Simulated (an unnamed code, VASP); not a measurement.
**AlAs in VASP and in the unnamed code**

```
CELL_PARAMETERS angstrom
0.00000 2.83040 2.83040
2.83040 0.00000 2.83040
2.83040 2.83040 0.00000
ATOMIC_POSITIONS crystal
Al 0.00000 0.00000 0.00000
As 0.75000 0.75000 0.75000
```

Alike in both runs: task single point; functional PBE; k mesh 10 × 10 × 10; occupations fermi-dirac, width 0.05 eV; no spin polarisation.

```csv
,VASP,unnamed code
version,VASP 6.6.1,unnamed code
potentials or method,"VASP PAW PBE potentials, release 64 (Al, As), cutoff 500 eV","all-electron LAPW, scalar-relativistic"
```

VASP gave:

```
pressure (GPa) : 2.8
```

**Question.** What did the unnamed code give for the same quantities?

**Answer.** Pressure (GPa): 2.6.

The unnamed code ran all-electron here, and VASP with PAW potentials.
